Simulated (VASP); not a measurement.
# C in VASP: a series of runs, part 2 of 2

VASP 6.6.1.

**5. Single point, PBE (plane stretched by 0.92)**

Input file INCAR:

```
SYSTEM = C
ALGO = Normal
DIPOL = 0.5 0.5 0.500
EDIFF = 1E-6
ENCUT = 520
GGA = PE
GGA_COMPAT = .False.
IDIPOL = 3
ISIF = 2
ISMEAR = -1
LASPH = .True.
LCHARG = .False.
LDIPOL = .True.
LREAL = .False.
LWAVE = .False.
NBANDS = 8
NELM = 120
NELMDL = -8
PREC = Accurate
SIGMA = 0.03
```

Input file KPOINTS:

```
k-points
0
Gamma
  21 21 1
  0 0 0
```

Input file POSCAR:

```
C
1.0
    1.5873550293      0.0000000000      0.0000000000
   -0.7936775147      1.3746897802      0.0000000000
    0.0000000000      0.0000000000     16.0000000000
C
1
Direct
    0.0000000000      0.0000000000      0.5000000000
```

Potentials or basis: VASP PAW PBE potentials, release 64 (C).

Started as:

```sh
$ cat potpaw_PBE.64/C/POTCAR > POTCAR
$ mpirun -np 1 vasp_std > vasp.out
```

OUTCAR:

```text
SYSTEM = C
   EDIFF = 1E-6
   ENCUT = 520
   GGA = PE
   ISIF = 2
   ISMEAR = -1
   LASPH = .True.
   LREAL = .False.
   NELM = 120
   NELMDL = -8
   PREC = Accurate

 ion  position               nearest neighbor table
   1  0.000  0.000  0.500-

  LATTYP: Found a hexagonal cell.
 ALAT       =     1.5873550293
 C/A-ratio  =    10.0796606334

  Lattice vectors:

 A1 = (   1.5873550293,   0.0000000000,   0.0000000000)
 A2 = (  -0.7936775147,   1.3746897802,   0.0000000000)
 A3 = (   0.0000000000,   0.0000000000,  16.0000000000)

Analysis of symmetry for initial positions (statically):
=====================================================================
 Subroutine PRICEL returns:
 Original cell was already a primitive cell.

 Routine SETGRP: Setting up the symmetry group for a
 hexagonal supercell.

 Subroutine GETGRP returns: Found 24 space group operations
 (whereof 24 operations were pure point group operations)
 out of a pool of 24 trial point group operations.

The static configuration has the point symmetry D_6h.

Analysis of symmetry for dynamics (positions and initial velocities):
=====================================================================
 Subroutine PRICEL returns:
 Original cell was already a primitive cell.

 Routine SETGRP: Setting up the symmetry group for a
 hexagonal supercell.

 Subroutine GETGRP returns: Found 24 space group operations
 (whereof 24 operations were pure point group operations)
 out of a pool of 24 trial point group operations.

The dynamic configuration has the point symmetry D_6h.

 Subroutine INISYM returns: Found 24 space group operations
 (whereof 24 operations are pure point group operations),
 and found     1 'primitive' translations

----------------------------------------------------------------------------------------

                                     Primitive cell

  volume of cell :      34.9139

  direct lattice vectors                    reciprocal lattice vectors
     1.587355029  0.000000000  0.000000000     0.629978790  0.363718424  0.000000000
    -0.793677515  1.374689780  0.000000000     0.000000000  0.727436848  0.000000000
[... 113 lines left out ...]
   LRPA    =     F    only Hartree local field effects (RPA)
 non-spin polarized calculation
  energy-cutoff  :      520.00
  volume of cell :       34.91
 maximum number of plane-waves:       967
 NGX is ok and might be reduce to    12
   NGX =  5   NGY =  5   NGZ = 59

 number of electron       4.0000001 magnetization

 dipolmoment           0.000000      0.000000     -0.000000 electrons x Angstroem

 Free energy of the ion-electron system (eV)
  ---------------------------------------------------
  ext. energy  EPLUGINS =         0.00000000
  ---------------------------------------------------
  free energy    TOTEN  =        -4.98430505 eV

  energy without entropy =       -4.98211309  energy(sigma->0) =       -4.98320907

 E-fermi :  -0.5794     XC(G=0):  -2.8980

 val. band max:       -0.6005899055   @ k =   0.3810   0.0476   0.0000
 cond. band min:      -0.5576760865   @ k =   0.3333   0.0952   0.0000
 fundamental gap:      0.0429138190
 Fermi energy:        -0.5793752387

 k-point     1 :       0.0000    0.0000    0.0000
  band No.  band energies     occupation
      1     -25.1551      2.00000
      2     -11.7402      2.00000
      3       1.0426      0.00000
      4       2.1684      0.00000
      5       2.6393      0.00000
      6       4.2519      0.00000
      7       4.8151      0.00000
      8       7.6590      0.00000
[... 243 lines left out ...]
 k-point    24 :       0.1905    0.0952    0.0000
  band No.  band energies     occupation
      1     -21.5916      2.00000
      2      -7.1555      2.00000
      3       5.5417      0.00000
      4       7.1682      0.00000
      5       7.5818      0.00000
      6       8.9445      0.00000
      7       9.2498      0.00000
      8      10.4548      0.00000

 [... further k-points ...]

------------------------ aborting loop because EDIFF is reached ----------------------------------------

 vacuum level on the upper side and lower side of the slab       (xc-potential included)        -0.157        -0.157

  FORCE on cell =-STRESS in cart. coord.  units (eV):
  Direction    XX          YY          ZZ          XY          YZ          ZX
  --------------------------------------------------------------------------------------
  -------------------------------------------------------------------------------------
  Total        4.1423544      4.1423544     -0.0076690     -0.0000000      0.0000000     -0.0000000
  in kB      190.0899166    190.0899166     -0.3519238     -0.0000000      0.0000000     -0.0000000
  external PRESSURE =     126.6093031 kB  Pullay stress =       0.0000000 kB

 VOLUME and BASIS-vectors are now :
 -----------------------------------------------------------------------------
  energy-cutoff  :      520.00
  volume of cell :       34.91
      direct lattice vectors                 reciprocal lattice vectors
     1.587355029  0.000000000  0.000000000     0.629978790  0.363718424  0.000000000
    -0.793677515  1.374689780  0.000000000     0.000000000  0.727436848  0.000000000
     0.000000000  0.000000000 16.000000000     0.000000000  0.000000000  0.062500000

 POSITION                                       TOTAL-FORCE (eV/Angst)
 -----------------------------------------------------------------------------------
      0.00000      0.00000      8.00000         0.000000      0.000000      0.000000
 -----------------------------------------------------------------------------------
    total drift:                                0.000000      0.000000     -0.000000

  FREE ENERGIE OF THE ION-ELECTRON SYSTEM (eV)
  ---------------------------------------------------
  free  energy   TOTEN  =        -4.9843050467 eV

  energy  without entropy=       -4.9821130927  energy(sigma->0) =       -4.98320907

 vacuum level on the upper side and lower side of the slab         2.229         2.229
```

stdout:

```text
POSCAR found type information on POSCAR C
 POSCAR found :  1 types and       1 ions
 scaLAPACK will be used
 LDA part: xc-table for (Slater+PW92), standard interpolation
 POSCAR, INCAR and KPOINTS ok, starting setup
 FFT: planning ... GRIDC
 FFT: planning ... GRID_SOFT
 FFT: planning ... GRID
 WAVECAR not read
 entering main loop
```

Run time: 13 s. Hardware: 1 thread of Intel Xeon (Emerald Rapids), shared host; peak memory 0.14 GiB.

What came out:

| Item | Value |
| --- | --- |
| Free energy | -4.9843 eV |
| Band gap on the k mesh | zero (bands 2 and 3 overlap by 0.52 eV) |

Caveat: the cell differs from its parent crystal (plane stretched by 0.92).

**6. Single point, PBE**

Input file INCAR:

```
PREC     = Accurate       # precision mode
ENCUT    = 520            # plane-wave cutoff, eV
EDIFF    = 1E-6           # SCF threshold, eV
ISMEAR   = -1             # smearing method
SIGMA    = 0.03           # smearing width, eV
LREAL    = False          # projectors in reciprocal space
LASPH    = True           # aspherical terms in the spheres
NELM     = 120            # most SCF steps
ALGO     = Normal         # electronic algorithm
ISIF     = 2              # what is computed and relaxed
LWAVE    = False          # write WAVECAR
LCHARG   = False          # write CHGCAR
LDIPOL   = True         
IDIPOL   = 3            
DIPOL    = 0.5 0.5 0.500
GGA      = PE             # functional
NBANDS   = 8              # bands
EFIELD   = -0.5         
GGA_COMPAT= False        
NELMDL   = -8
```

Input file KPOINTS:

```
regular mesh
0
Gamma
  21 21 1
```

Input file POSCAR:

```
C
1.0
    1.7253859014      0.0000000000      0.0000000000
   -0.8626929507      1.4942280220      0.0000000000
    0.0000000000      0.0000000000     16.0000000000
C
1
Direct
    0.0000000000      0.0000000000      0.5000000000
```

Potentials or basis: VASP PAW PBE potentials, release 64 (C).

Started as:

```sh
$ cat potpaw_PBE.64/C/POTCAR > POTCAR
$ mpirun -np 1 vasp_std > vasp.out
```

OUTCAR:

```text
PREC = Accurate
   ENCUT = 520
   EDIFF = 1E-6
   ISMEAR = -1
   LREAL = False
   LASPH = True
   NELM = 120
   ISIF = 2
   GGA = PE
   NELMDL = -8

 ion  position               nearest neighbor table
   1  0.000  0.000  0.500-

  LATTYP: Found a hexagonal cell.
 ALAT       =     1.7253859014
 C/A-ratio  =     9.2732877828

  Lattice vectors:

 A1 = (   1.7253859014,   0.0000000000,   0.0000000000)
 A2 = (  -0.8626929507,   1.4942280220,   0.0000000000)
 A3 = (   0.0000000000,   0.0000000000,  16.0000000000)

Analysis of symmetry for initial positions (statically):
=====================================================================
 Subroutine PRICEL returns:
 Original cell was already a primitive cell.

 Routine SETGRP: Setting up the symmetry group for a
 hexagonal supercell.

 Subroutine GETGRP returns: Found 24 space group operations
 (whereof 24 operations were pure point group operations)
 out of a pool of 24 trial point group operations.

The static configuration has the point symmetry D_6h.

Analysis of symmetry for dynamics (positions and initial velocities):
=====================================================================
 An external electric field (EFIELD) may reduce the allowed symmetry operations
 Subroutine PRICEL returns:
 Original cell was already a primitive cell.

 Routine SETGRP: Setting up the symmetry group for a
 hexagonal supercell.

 Subroutine GETGRP returns: Found 12 space group operations
 (whereof 12 operations were pure point group operations)
 out of a pool of 24 trial point group operations.

The dynamic configuration has the point symmetry C_6v.

 Subroutine INISYM returns: Found 12 space group operations
 (whereof 12 operations are pure point group operations),
 and found     1 'primitive' translations

----------------------------------------------------------------------------------------

                                     Primitive cell

  volume of cell :      41.2499

  direct lattice vectors                    reciprocal lattice vectors
[... 114 lines left out ...]
   LEPSILON=     F    determine dielectric tensor
   LRPA    =     F    only Hartree local field effects (RPA)
 non-spin polarized calculation
  energy-cutoff  :      520.00
  volume of cell :       41.25
 maximum number of plane-waves:      1145
 NGX is ok and might be reduce to    14
   NGX =  7   NGY =  7   NGZ = 59

 number of electron       4.0000000 magnetization

 dipolmoment           0.000000      0.000000     -0.016048 electrons x Angstroem

 Free energy of the ion-electron system (eV)
  ---------------------------------------------------
  ext. energy  EPLUGINS =         0.00000000
  ---------------------------------------------------
  free energy    TOTEN  =        -5.29245421 eV

  energy without entropy =       -5.29006026  energy(sigma->0) =       -5.29125723

 E-fermi :  -2.2114     XC(G=0):  -2.8371

 val. band max:       -2.2136506824   @ k =   0.3333   0.0952   0.0000
 cond. band min:      -2.2049505681   @ k =   0.2857   0.1905   0.0000
 fundamental gap:      0.0087001144
 Fermi energy:        -2.2114464176

 k-point     1 :       0.0000    0.0000    0.0000
  band No.  band energies     occupation
      1     -23.3069      2.00000
      2     -10.5918      2.00000
      3       0.0928      0.00000
      4       1.0624      0.00000
      5       2.3751      0.00000
      6       4.0175      0.00000
      7       5.2131      0.00000
      8       7.6985      0.00000
[... 243 lines left out ...]
 k-point    24 :       0.1905    0.0952    0.0000
  band No.  band energies     occupation
      1     -20.1214      2.00000
      2      -6.8383      2.00000
      3       4.0913      0.00000
      4       4.7052      0.00000
      5       5.8911      0.00000
      6       6.8008      0.00000
      7       8.1543      0.00000
      8       8.5203      0.00000

 [... further k-points ...]

------------------------ aborting loop because EDIFF is reached ----------------------------------------

 vacuum level on the upper side and lower side of the slab       (xc-potential included)         3.217        -3.532

  FORCE on cell =-STRESS in cart. coord.  units (eV):
  Direction    XX          YY          ZZ          XY          YZ          ZX
  --------------------------------------------------------------------------------------
  -------------------------------------------------------------------------------------
  Total       -0.2137014     -0.2137014     -0.0135926      0.0000000      0.0000000      0.0000000
  in kB       -8.3003208     -8.3003208     -0.5279454      0.0000000      0.0000000      0.0000000
  external PRESSURE =      -5.7095290 kB  Pullay stress =       0.0000000 kB

 VOLUME and BASIS-vectors are now :
 -----------------------------------------------------------------------------
  energy-cutoff  :      520.00
  volume of cell :       41.25
      direct lattice vectors                 reciprocal lattice vectors
     1.725385901  0.000000000  0.000000000     0.579580486  0.334620950  0.000000000
    -0.862692951  1.494228022  0.000000000     0.000000000  0.669241900  0.000000000
     0.000000000  0.000000000 16.000000000     0.000000000  0.000000000  0.062500000

 POSITION                                       TOTAL-FORCE (eV/Angst)
 -----------------------------------------------------------------------------------
      0.00000      0.00000      8.00000         0.000000     -0.000000     -0.000020
 -----------------------------------------------------------------------------------
    total drift:                               -0.000000     -0.000000     -0.000020

  FREE ENERGIE OF THE ION-ELECTRON SYSTEM (eV)
  ---------------------------------------------------
  free  energy   TOTEN  =        -5.2924542053 eV

  energy  without entropy=       -5.2900602573  energy(sigma->0) =       -5.29125723

 vacuum level on the upper side and lower side of the slab         5.414        -1.197
```

Wall time 24 s (1 thread of Intel Xeon 8481C, shared host); peak memory 0.15 GiB.

Results:

```yaml
Free_energy: -5.2925 eV
Band_gap_on_the_k_mesh: zero (bands 2 and 3 overlap by 1.23 eV)
```

**7. The runs side by side**

```tsv
cell	k mesh	electric field (eV/Å)	gap on the mesh (eV)
a = 1.725, b = 1.725, c = 16.000 Å, angles 90.0, 90.0, 120.0°, 1 atom	21 × 21 × 1	-	none
a = 1.725, b = 1.725, c = 23.800 Å, angles 90.0, 90.0, 120.0°, 1 atom	24 × 24 × 1	-	none
a = 1.587, b = 1.587, c = 16.000 Å, angles 90.0, 90.0, 120.0°, 1 atom	21 × 21 × 1	-	none
a = 1.725, b = 1.725, c = 16.000 Å, angles 90.0, 90.0, 120.0°, 1 atom	21 × 21 × 1	-0.5 eV/Å	none
```

Alike in all rows: task single point; level PBE; potentials or basis VASP PAW PBE potentials, release 64 (C); no spin polarisation; cutoff (eV) 520; smearing fermi-dirac 0.03 eV.

Absolute energies hang on the potentials; compare differences alone.

The gap in the log of VASP goes by the Fermi energy; the results here count the filled bands.